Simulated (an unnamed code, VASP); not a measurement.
## Hf32CO64: VASP beside the unnamed code

```
Hf O C
1.0
    10.58864    0.00000    0.00000
     5.29432   10.13941    0.00000
     0.00000    0.00000   10.20345
Hf O C
32 64 1
Cartesian
  5.4296 6.4067 1.2330
  5.4840 1.5637 1.1044
  2.5103 1.3410 3.7956
  7.7701 6.4237 3.7875
  2.7740 3.7599 1.2205
  7.9877 8.7094 1.1739
  5.1319 8.7951 3.7969
  5.1188 3.7086 3.7876
  5.4623 6.4370 6.3235
  5.4884 1.3411 6.3759
  2.4468 1.3549 8.8615
  7.7625 6.3969 8.8815
  2.8034 3.7184 6.3332
  8.0903 8.7795 6.3899
  5.0925 8.7998 8.8860
  5.0968 3.7682 8.8360
  10.7349 6.4882 1.2918
  10.7648 1.3590 1.2473
  7.7416 1.3452 3.7808
  13.0733 6.4076 3.8119
  8.1413 3.7506 1.2641
  13.4179 8.7961 1.2656
  10.4685 8.6837 4.0779
  10.4146 3.7175 3.7985
  10.7631 6.3832 6.4220
  10.7560 1.3602 6.3256
  7.7914 1.3738 8.8948
  13.0300 6.4649 8.9257
  8.0999 3.7112 6.3314
  13.4096 8.8307 6.3479
  10.3758 8.8259 8.9244
  10.4202 3.7339 8.9104
  2.0182 0.3282 1.9598
  7.2499 5.4732 1.9233
  0.7265 0.3569 4.4939
  6.0000 5.4233 4.5004
  3.8549 7.4103 2.5240
  3.8145 2.4216 2.4813
  4.0912 7.4234 5.0660
  4.1000 2.3132 5.0435
  6.7254 7.8093 5.0540
  6.7081 2.7081 5.0592
  6.4815 7.7867 2.4963
  6.5585 2.8102 2.5203
  4.5817 4.7272 1.9562
  9.9053 9.7650 1.2596
  3.3596 4.7154 4.5275
  8.6785 9.7802 4.5628
  1.9237 0.3650 7.0342
  7.2297 5.4210 7.0520
  0.6858 0.3511 9.6282
  5.9771 5.4311 9.5960
  3.8337 7.4332 7.6192
  3.8432 2.3529 7.5859
  4.0429 7.4281 10.1732
  4.0227 2.4005 10.1014
  6.6600 7.7775 10.1374
  6.7660 2.8119 10.1461
  6.4923 7.7997 7.6068
  6.5140 2.7592 7.6050
  4.5742 4.7376 7.0397
  9.8900 9.7576 7.0446
  3.3458 4.7695 9.6163
  8.5193 9.7157 9.4466
  7.2449 0.3639 1.9310
  12.5088 5.4424 1.9885
  6.1449 0.2391 4.7312
  11.2963 5.3959 4.5607
  9.1497 7.5512 2.5595
  9.1660 2.3402 2.5166
  9.3082 7.2973 5.1533
  9.3633 2.3418 5.0619
  12.0671 7.7020 5.1728
  12.0308 2.7178 5.0603
  11.7876 7.8043 2.6201
  11.7909 2.7204 2.5125
  9.8721 4.7739 2.0055
  15.1973 9.7910 1.9636
  8.6244 4.6984 4.4923
  13.9734 9.7951 4.5065
  7.2779 0.3698 7.1130
  12.5143 5.3895 7.1306
  5.9839 0.4576 9.4797
  11.2836 5.4426 9.6658
  9.1567 7.4095 7.6567
  9.1619 2.3523 7.6159
  9.3083 7.3744 10.1901
  9.3914 2.3658 10.1883
  11.9724 7.8485 10.2367
  12.0033 2.7343 10.1626
  11.7754 7.8029 7.6802
  11.7862 2.7238 7.6118
  9.8600 4.7062 7.0846
  15.1854 9.7988 7.0654
  8.6524 4.7229 9.6129
  13.9347 9.8052 9.6391
  5.0339 -0.0368 2.4434
```

Alike in both runs: task single point; functional r2SCAN; k mesh 1 × 1 × 1; occupations fermi-dirac, width 0.01 eV; no spin polarisation.

```csv
,VASP,unnamed code
version,VASP 6.6.1,unnamed code
potentials or method,"VASP PAW PBE potentials, release 64 (Hf_pv, O, C)",plane-wave PAW DFT
plane-wave cutoff (eV),580,500
valence electrons in the cell,708,1220
```

The unnamed code gave:

```
gap on the k mesh at the Fermi level (eV) : 1.87
rms of the force components (eV/Å)        : 0.040
```

Problem. Estimate VASP's values.

Solution. gap on the k mesh at the Fermi level (eV): 1.90; rms of the force components (eV/Å): 0.063.

VASP's potentials were made for PBE, not for r2SCAN. VASP's potentials hold 708 valence electrons a cell and the unnamed code's 1220, so a difference there can come from the potentials and not from the codes.

The k mesh is coarse, so the values compare programs but aren't converged. Spin-orbit coupling is off throughout.

Cost of the runs:

|  | VASP | unnamed code |
| --- | --- | --- |
| wall time | not given | 2.9 s |
| run on | 4 cores (one MPI rank each) | 4 threads |
| processor | AMD EPYC 7R13 (Zen 3) | AMD EPYC 7R13 (Zen 3) |
| GPUs | none | 1 NVIDIA H100 GPU |
| launch command | `mpirun -np 4 vasp_gam > vasp.out` | not recorded |

Each time is that of a single run on a host shared with other jobs, which can slow it. A run may also have computed things that aren't shown. The unnamed code was a development build.
